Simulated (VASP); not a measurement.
# InSb3 (P4/mmm) in VASP: a series of runs

The runs below take InSb3 through single point, with PBE.

Program: VASP 6.6.1. These are calculated values, not measurements. Logs are shortened: lines on timing, memory, paths and dates and some standing lists are left out, and cuts for length are marked.

## Step 1: The cell of the first run

The structure is tetragonal, space group P4/mmm (No. 123). The conventional cell has a = 4.956 Å, b = 4.956 Å, c = 4.664 Å, α = 90.00°, β = 90.00°, γ = 90.00°. In (site symmetry 4/mmm) has 12 Sb at 3.40 to 3.50 Å and 2 In at 4.66 Å within 4.7 Å. Within 4.7 Å of Sb (site symmetry mmm) lie 4 In at 3.40 Å and 10 Sb at 3.40 to 4.66 Å. Within 4.7 Å of Sb (site symmetry 4/mmm) lie 10 Sb at 3.40 to 4.66 Å and 4 In at 3.50 Å.

## Step 2: Single point, PBE (28.63 Å³/atom)

File INCAR:

```
PREC = Accurate
ENCUT = 520
EDIFF = 1E-6
ISMEAR = 0
SIGMA = 0.15
LREAL = False
LASPH = True
NELM = 100
ALGO = Normal
ISIF = 2
LWAVE = False
LCHARG = True
GGA = PE
LELF = True
LVHAR = True
NBANDS = 22
```

File KPOINTS:

```
Automatic mesh
0
Gamma
  10 10 10
```

File POSCAR:

```
InSb3
1.0
    4.9555512023      0.0000000000      0.0000000000
    0.0000000000      4.9555512023      0.0000000000
    0.0000000000      0.0000000000      4.6636692365
In Sb
1 3
Direct
    0.0000000000      0.0000000000      0.0000000000
    0.5000000000      0.0000000000      0.5000000000
    0.0000000000      0.5000000000      0.5000000000
    0.5000000000      0.5000000000      0.0000000000
```

Potentials or basis: VASP PAW PBE potentials, release 64 (In_d, Sb).

Run with:

```
$ cat potpaw_PBE.64/In_d/POTCAR potpaw_PBE.64/Sb/POTCAR > POTCAR
$ mpirun -np 1 vasp_std > vasp.out
```

OUTCAR:

```text
PREC = Accurate
   ENCUT = 520
   EDIFF = 1E-6
   ISMEAR = 0
   LREAL = False
   LASPH = True
   NELM = 100
   ISIF = 2
   GGA = PE

 ion  position               nearest neighbor table
   1  0.000  0.000  0.000-   2 3.40   3 3.40   2 3.40   3 3.40   3 3.40   3 3.40   2 3.40   2 3.40
                             4 3.50   4 3.50   4 3.50   4 3.50
   2  0.500  0.000  0.500-   1 3.40   4 3.40   1 3.40   4 3.40   4 3.40   4 3.40   1 3.40   1 3.40
                             3 3.50   3 3.50   3 3.50   3 3.50
   3  0.000  0.500  0.500-   1 3.40   4 3.40   1 3.40   4 3.40   1 3.40   1 3.40   4 3.40   4 3.40
                             2 3.50   2 3.50   2 3.50   2 3.50
   4  0.500  0.500  0.000-   2 3.40   3 3.40   2 3.40   3 3.40   2 3.40   2 3.40   3 3.40   3 3.40
                             1 3.50   1 3.50   1 3.50   1 3.50

  LATTYP: Found a simple tetragonal cell.
 ALAT       =     4.9555512023
 C/A-ratio  =     0.9411000000

  Lattice vectors:

 A1 = (   4.9555512023,   0.0000000000,   0.0000000000)
 A2 = (   0.0000000000,   4.9555512023,   0.0000000000)
 A3 = (   0.0000000000,   0.0000000000,   4.6636692365)

Analysis of symmetry for initial positions (statically):
=====================================================================
 Subroutine PRICEL returns:
 Original cell was already a primitive cell.

 Routine SETGRP: Setting up the symmetry group for a
 simple tetragonal supercell.

 Subroutine GETGRP returns: Found 16 space group operations
 (whereof 16 operations were pure point group operations)
 out of a pool of 16 trial point group operations.

The static configuration has the point symmetry D_4h.

Analysis of symmetry for dynamics (positions and initial velocities):
=====================================================================
 Subroutine PRICEL returns:
 Original cell was already a primitive cell.

 Routine SETGRP: Setting up the symmetry group for a
 simple tetragonal supercell.

 Subroutine GETGRP returns: Found 16 space group operations
 (whereof 16 operations were pure point group operations)
 out of a pool of 16 trial point group operations.

The dynamic configuration has the point symmetry D_4h.

 Subroutine INISYM returns: Found 16 space group operations
 (whereof 16 operations are pure point group operations),
 and found     1 'primitive' translations

----------------------------------------------------------------------------------------

                                     Primitive cell

  volume of cell :     114.5280

  direct lattice vectors                    reciprocal lattice vectors
     4.955551202  0.000000000  0.000000000     0.201793899  0.000000000  0.000000000
     0.000000000  4.955551202  0.000000000     0.000000000  0.201793899  0.000000000
     0.000000000  0.000000000  4.663669236     0.000000000  0.000000000  0.214423440

  length of vectors
     4.955551202  4.955551202  4.663669236     0.201793899  0.201793899  0.214423440

  position of ions in fractional coordinates (direct lattice)
     0.000000000  0.000000000  0.000000000
     0.500000000  0.000000000  0.500000000
     0.000000000  0.500000000  0.500000000
     0.500000000  0.500000000  0.000000000

  ion indices of the primitive-cell ions
   primitive index   ion index
                 1           1
                 2           2
                 3           3
                 4           4

----------------------------------------------------------------------------------------

 KPOINTS: Automatic mesh

Automatic generation of k-mesh.
 Grid dimensions read from file:
 generate k-points for:   10   10   10

 Generating k-lattice:

  Cartesian coordinates                     Fractional coordinates (reciprocal lattice)
     0.020179390  0.000000000  0.000000000     0.100000000  0.000000000  0.000000000
     0.000000000  0.020179390  0.000000000     0.000000000  0.100000000  0.000000000
     0.000000000  0.000000000  0.021442344     0.000000000  0.000000000  0.100000000

  Length of vectors
     0.020179390  0.020179390  0.021442344

  Shift w.r.t. Gamma in fractional coordinates (k-lattice)
     0.000000000  0.000000000  0.000000000

 Subroutine IBZKPT returns following result:
 ===========================================

 Found    126 irreducible k-points:

 Following reciprocal coordinates:
            Coordinates               Weight
  0.000000  0.000000  0.000000      1.000000
  0.100000  0.000000  0.000000      4.000000
  0.200000  0.000000  0.000000      4.000000
  0.300000  0.000000  0.000000      4.000000
  0.400000  0.000000  0.000000      4.000000
  0.500000  0.000000  0.000000      2.000000
[... 16 lines left out ...]
  0.100000  0.000000  0.100000      8.000000
  0.200000  0.000000  0.100000      8.000000
 [... further k-points ...]
   k-points           NKPTS =    126   k-points in BZ     NKDIM =    126   number of bands    NBANDS=     22
   number of dos      NEDOS =    301   number of ions     NIONS =      4
   total plane-waves  NPLWV =  57600
   dimension x,y,z NGX =    40 NGY =   40 NGZ =   36
   dimension x,y,z NGXF=    80 NGYF=   80 NGZF=   72
   ions per type =               1   3
   NGX,Y,Z   is equivalent  to a cutoff of  13.42, 13.42, 12.83 a.u.
   NGXF,Y,Z  is equivalent  to a cutoff of  26.84, 26.84, 25.67 a.u.
 SYSTEM =  unknown system
   PREC   = accura    normal or accurate (medium, high low for compatibility)
   ISTART =      0    job   : 0-new  1-cont  2-samecut
   ICHARG =      2    charge: 1-file 2-atom 10-const
   ISPIN  =      1    spin polarized calculation?
   LNONCOLLINEAR =      F non collinear calculations
   LSORBIT =      F    spin-orbit coupling
   LASPH  =      T    aspherical Exc in radial PAW
   ENCUT  =  520.0 eV  38.22 Ry    6.18 a.u.   9.21  9.21  8.67*2*pi/ulx,y,z
   NELM   =    100;   NELMIN=  2; NELMDL= -5     # of ELM steps
   EDIFF  = 0.1E-05   stopping-criterion for ELM
   LREAL  =      F    real-space projection
   EDIFFG = 0.1E-04   stopping-criterion for IOM
   NSW    =      0    number of steps for IOM
   IBRION =     -1    ionic relax: 0-MD 1-quasi-New 2-CG
   NFREE  =      0    steps in history (QN), initial steepest desc. (CG)
   ISIF   =      2    stress and relaxation
   ISYM   =      2    0-nonsym 1-usesym 2-fastsym
   POTIM  = 0.5000    time-step for ionic-motion
   TEBEG  =    0.0;   TEEND  =   0.0 temperature during run
   PSTRESS=    0.0 pullay stress
   NELECT =      28.0000    total number of electrons
   NUPDOWN=      -1.0000    fix difference up-down
   EMIN   =  10.00;   EMAX   =-10.00  energy-range for DOS
   EFERMI =   0.00;   METHOD = LEGACY
   ISMEAR =     0;   SIGMA  =   0.15  broadening in eV -4-tet -1-fermi 0-gaus
   EFERMI_NEDOS =   21; number of points for ismear=-14 and -15
   IALGO  =     38    algorithm
   IMIX   =      4    mixing-type and parameters
     AMIX     =   0.40;   BMIX     =  1.00
     AMIX_MAG =   1.60;   BMIX_MAG =  1.00
  volume/ion in A,a.u.               =      28.63       193.22
  Fermi-wavevector in a.u.,A,eV,Ry     =   1.023663  1.934442 14.257350  1.047886
  Thomas-Fermi vector in A             =   2.157408
   LORBIT       =      0    0 simple, 1 ext, 2 COOP (PROOUT), +10 PAW based schemes
   GGA     = PE    functional components
   LHFCALC =     F    Hartree Fock is set to
   AEXX    =    0.0000 exact exchange contribution
   IVDW    =     0    specifies the selected vdW correction
   LEPSILON=     F    determine dielectric tensor
   LRPA    =     F    only Hartree local field effects (RPA)
 non-spin polarized calculation
 Gauss-broadening in eV      SIGMA  =   0.15
  energy-cutoff  :      520.00
  volume of cell :      114.53
 maximum number of plane-waves:      3106
 NGX is ok and might be reduce to    40

 number of electron      28.0000001 magnetization

 Free energy of the ion-electron system (eV)
  ---------------------------------------------------
  ext. energy  EPLUGINS =         0.00000000
  ---------------------------------------------------
  free energy    TOTEN  =       -14.24925227 eV

  energy without entropy =      -14.22930229  energy(sigma->0) =      -14.23927728

 E-fermi :   7.4173     XC(G=0):  -9.9242

 val. band max:        7.4153463117   @ k =   0.0000   0.0000   0.2000
 cond. band min:       7.4333574507   @ k =   0.3000   0.0000   0.4000
 fundamental gap:      0.0180111390
 Fermi energy:         7.4172752273

 k-point     1 :       0.0000    0.0000    0.0000
  band No.  band energies     occupation
      1      -7.0430      2.00000
      2      -7.0319      2.00000
      3      -7.0237      2.00000
      4      -7.0226      2.00000
      5      -7.0226      2.00000
      6      -4.4949      2.00000
[... 14 lines left out ...]
     21      12.3444      0.00000
     22      12.5962      0.00000

 k-point     2 :       0.1000    0.0000    0.0000
  band No.  band energies     occupation
      1      -7.0419      2.00000
      2      -7.0314      2.00000
      3      -7.0244      2.00000
      4      -7.0234      2.00000
      5      -7.0225      2.00000
      6      -4.4388      2.00000
[... 14 lines left out ...]
     21      12.6520      0.00000
     22      12.8712      0.00000

 k-point     3 :       0.2000    0.0000    0.0000
  band No.  band energies     occupation
      1      -7.0393      2.00000
      2      -7.0300      2.00000
      3      -7.0263      2.00000
      4      -7.0256      2.00000
      5      -7.0225      2.00000
      6      -4.2722      2.00000
[... 14 lines left out ...]
     21      12.9845      0.00000
     22      13.0047      0.00000

 k-point     4 :       0.3000    0.0000    0.0000
  band No.  band energies     occupation
      1      -7.0363      2.00000
      2      -7.0287      2.00000
      3      -7.0283      2.00000
      4      -7.0280      2.00000
      5      -7.0224      2.00000
      6      -4.0030      2.00000
[... 14 lines left out ...]
     21      12.4794      0.00000
     22      13.2086      0.00000

 k-point     5 :       0.4000    0.0000    0.0000
  band No.  band energies     occupation
      1      -7.0341      2.00000
      2      -7.0306      2.00000
      3      -7.0304      2.00000
      4      -7.0262      2.00000
      5      -7.0224      2.00000
      6      -3.6622      2.00000
[... 14 lines left out ...]
     21      11.9583      0.00000
     22      13.4811      0.00000

 k-point     6 :       0.5000    0.0000    0.0000
  band No.  band energies     occupation
      1      -7.0334      2.00000
      2      -7.0314      2.00000
      3      -7.0313      2.00000
      4      -7.0254      2.00000
      5      -7.0224      2.00000
      6      -3.4336      2.00000
[... 14 lines left out ...]
     21      11.7354      0.00000
     22      13.6401      0.00000

 k-point     7 :       0.1000    0.1000    0.0000
  band No.  band energies     occupation
      1      -7.0408      2.00000
      2      -7.0309      2.00000
      3      -7.0252      2.00000
      4      -7.0234      2.00000
      5      -7.0233      2.00000
      6      -4.3827      2.00000
[... 324 lines left out ...]
      6      -2.5438      2.00000
[... 14 lines left out ...]
     21      11.9651      0.00000
     22      14.2696      0.00000

 k-point    21 :       0.5000    0.5000    0.0000
  band No.  band energies     occupation
      1      -7.0485      2.00000
      2      -7.0306      2.00000
      3      -7.0306      2.00000
      4      -7.0231      2.00000
      5      -7.0179      2.00000
      6      -2.0983      2.00000
[... 14 lines left out ...]
     21      12.1012      0.00000
     22      14.2852      0.00000

 k-point    22 :       0.0000    0.0000    0.1000
  band No.  band energies     occupation
      1      -7.0423      2.00000
      2      -7.0301      2.00000
      3      -7.0238      2.00000
      4      -7.0238      2.00000
      5      -7.0236      2.00000
      6      -4.4307      2.00000
[... 14 lines left out ...]
     21      12.7622      0.00000
     22      13.0158      0.00000

 k-point    23 :       0.1000    0.0000    0.1000
  band No.  band energies     occupation
      1      -7.0413      2.00000
      2      -7.0296      2.00000
      3      -7.0248      2.00000
      4      -7.0243      2.00000
      5      -7.0238      2.00000
      6      -4.3746      2.00000
[... 14 lines left out ...]
     21      12.6925      0.00000
     22      12.8318      0.00000

 k-point    24 :       0.2000    0.0000    0.1000
  band No.  band energies     occupation
      1      -7.0387      2.00000
      2      -7.0281      2.00000
      3      -7.0272      2.00000
      4      -7.0263      2.00000
      5      -7.0237      2.00000
      6      -4.2080      2.00000
[... 14 lines left out ...]
     21      12.9519      0.00000
     22      13.0429      0.00000

 [... further k-points ...]
[... 5 lines left out ...]
  --------------------------------------------------------------------------------------
  -------------------------------------------------------------------------------------
  Total       -0.9327942     -0.9327942     -0.9868956      0.0000000      0.0000000      0.0000000
  in kB      -13.0492252    -13.0492252    -13.8060710      0.0000000      0.0000000      0.0000000
  external PRESSURE =     -13.3015071 kB  Pullay stress =       0.0000000 kB

 VOLUME and BASIS-vectors are now :
 -----------------------------------------------------------------------------
  energy-cutoff  :      520.00
  volume of cell :      114.53
      direct lattice vectors                 reciprocal lattice vectors
     4.955551202  0.000000000  0.000000000     0.201793899  0.000000000  0.000000000
     0.000000000  4.955551202  0.000000000     0.000000000  0.201793899  0.000000000
     0.000000000  0.000000000  4.663669236     0.000000000  0.000000000  0.214423440

 POSITION                                       TOTAL-FORCE (eV/Angst)
 -----------------------------------------------------------------------------------
      0.00000      0.00000      0.00000         0.000000      0.000000      0.000000
      2.47778      0.00000      2.33183         0.000000      0.000000      0.000000
      0.00000      2.47778      2.33183         0.000000      0.000000      0.000000
      2.47778      2.47778      0.00000         0.000000      0.000000      0.000000
 -----------------------------------------------------------------------------------
    total drift:                               -0.000000     -0.000000     -0.000000

  FREE ENERGIE OF THE ION-ELECTRON SYSTEM (eV)
  ---------------------------------------------------
  free  energy   TOTEN  =       -14.2492522675 eV

  energy  without entropy=      -14.2293022886  energy(sigma->0) =      -14.23927728
```

Run time: 3.3 min. Hardware: 1 thread of AMD EPYC 7R43 (Zen 3), shared host; peak memory 0.4 GiB.

What came out:

```yaml
Free_energy: -14.2493 eV
Pressure: -1.3 GPa
Band_gap_on_the_k_mesh: zero (bands 14 and 15 overlap by 4.03 eV)
```

Caveat: spin-orbit coupling is left out, which moves the levels of the heavy elements.

## Step 3: Single point, PBE (28.63 Å³/atom)

File INCAR:

```
PREC     = Accurate       # precision mode
ENCUT    = 520            # plane-wave cutoff, eV
EDIFF    = 1E-6           # SCF threshold, eV
ISMEAR   = 0              # smearing method
SIGMA    = 0.15           # smearing width, eV
LREAL    = False          # projectors in reciprocal space
LASPH    = True           # aspherical terms in the spheres
NELM     = 60             # most SCF steps
ALGO     = Normal         # electronic algorithm
ISIF     = 2              # what is computed and relaxed
LWAVE    = False          # write WAVECAR
LCHARG   = False          # write CHGCAR
GGA      = PE             # functional
NBANDS   = 22             # bands
```

KPOINTS is that of step 2.

File POSCAR:

```
InSb3
1.0
    4.5704441524      0.0000000000      0.0000000000
    0.0000000000      4.5704441524      0.0000000000
    0.0000000000      0.0000000000      5.4827048052
In Sb
1 3
Direct
    0.0000000000      0.0000000000      0.0000000000
    0.5000000000      0.0000000000      0.5000000000
    0.0000000000      0.5000000000      0.5000000000
    0.5000000000      0.5000000000      0.0000000000
```

Potentials or basis: VASP PAW PBE potentials, release 64 (In_d, Sb).

Run with:

```
$ cat potpaw_PBE.64/In_d/POTCAR potpaw_PBE.64/Sb/POTCAR > POTCAR
$ mpirun -np 1 vasp_std > vasp.out
```

It took 4.4 min on 1 thread of AMD EPYC 7R43 (Zen 3), shared host; peak memory 0.4 GiB.

It converged, with:

```
Free energy            : -14.2367 eV
Pressure               : -1.2 GPa
Band gap on the k mesh : zero (bands 14 and 15 overlap by 3.27 eV)
```

Stress tensor (GPa, compression positive):
```
-1.04  0.00  0.00
 0.00 -1.04  0.00
 0.00  0.00 -1.44
```

Levels at points of the mesh, in eV from the Fermi level:
```tsv
k point	band 12	band 13	band 14	band 15	band 16	band 17
(0.00, 0.00, 0.00)	-3.16	-0.13	-0.13	0.71	1.84	2.76
(0.50, 0.00, 0.00)	-1.91	-1.29	-0.81	-0.61	1.40	2.29
(0.50, 0.50, 0.00)	-2.56	-1.87	-1.47	-1.28	-1.28	0.69
(0.00, 0.00, 0.50)	-1.75	-1.75	-0.53	-0.16	0.30	1.49
(0.50, 0.00, 0.50)	-0.90	-0.87	-0.78	-0.53	0.37	1.68
(0.50, 0.50, 0.50)	-4.55	-4.53	1.89	2.24	2.24	4.68
```

Caveat: spin-orbit coupling is left out, which moves the levels of the heavy elements.

## Step 4: Single point, PBE (28.63 Å³/atom)

File INCAR:

```
SYSTEM = InSb3
ALGO = Normal
EDIFF = 1E-7
ENCUT = 520
GGA = PE
ISIF = 2
ISMEAR = 0
LASPH = .True.
LCHARG = .False.
LREAL = .False.
LWAVE = .False.
NBANDS = 22
NELM = 100
PREC = Accurate
SIGMA = 0.15
```

File KPOINTS:

```
k-points
0
Gamma
  10 10 10
  0 0 0
```

File POSCAR:

```
InSb3
1.0
    5.1600192711      0.0000000000      0.0000000000
    0.0000000000      5.1600192711      0.0000000000
    0.0000000000      0.0000000000      4.3013920644
In Sb
1 3
Direct
    0.0000000000      0.0000000000      0.0000000000
    0.5000000000      0.0000000000      0.5000000000
    0.0000000000      0.5000000000      0.5000000000
    0.5000000000      0.5000000000      0.0000000000
```

Run with:

```
$ cat potpaw_PBE.64/In_d/POTCAR potpaw_PBE.64/Sb/POTCAR > POTCAR
$ mpirun -np 1 vasp_std > vasp.out
```

Run time: 4.5 min. Hardware: 1 thread of AMD EPYC 7R43 (Zen 3), shared host; peak memory 0.39 GiB.

The run converged. Its results:

| Property | Result |
| --- | --- |
| Free energy | -14.2765 eV |
| Pressure | -1.7 GPa |
| Band gap on the k mesh | zero (bands 14 and 15 overlap by 3.54 eV) |

Stress tensor (GPa, compression positive):
```
-1.34  0.00  0.00
 0.00 -1.34  0.00
 0.00  0.00 -2.28
```

Levels at points of the mesh, in eV from the Fermi level:
```
           k point  band 10  band 11  band 12  band 13  band 14  band 15  band 16  band 17  band 18  band 19
(0.00, 0.00, 0.00)    -4.47    -3.24    -2.92    -0.27    -0.27     0.81     2.14     2.69     2.69     3.62
(0.50, 0.00, 0.00)    -3.41    -2.52    -1.82    -0.97    -0.24    -0.18     1.38     2.11     2.35     3.23
(0.50, 0.50, 0.00)    -1.08    -0.47    -0.43    -0.43    -0.26    -0.26     1.16     1.79     2.08     2.23
(0.00, 0.00, 0.50)    -2.58    -2.58    -1.95    -1.95    -1.68    -1.27     1.35     1.35     2.14     2.19
(0.50, 0.00, 0.50)    -2.94    -2.11    -1.98    -1.39    -1.24    -1.11    -1.07     0.91     3.27     3.41
(0.50, 0.50, 0.50)    -4.77    -4.77    -4.53    -4.48     2.27     2.36     3.31     3.31     4.07     5.98
```

Caveat: spin-orbit coupling is left out, which moves the levels of the heavy elements.

## Step 5: Summary

| cell | gap on the mesh (eV) | pressure (GPa) |
| --- | --- | --- |
| a = 4.956, b = 4.956, c = 4.664 Å, 4 atoms | none | -1.3 |
| a = 4.570, b = 4.570, c = 5.483 Å, 4 atoms | none | -1.2 |
| a = 5.160, b = 5.160, c = 4.301 Å, 4 atoms | none | -1.7 |

Alike in all rows: task single point; level PBE; potentials or basis VASP PAW PBE potentials, release 64 (In_d, Sb); no spin polarisation; k mesh 10 × 10 × 10; cutoff (eV) 520; smearing gaussian 0.15 eV.

Caveats: spin-orbit coupling is left out, which moves the levels of the heavy elements.

Absolute energies hang on the potentials; compare differences alone.

The gap in the log of VASP goes by the Fermi energy; the results here count the filled bands.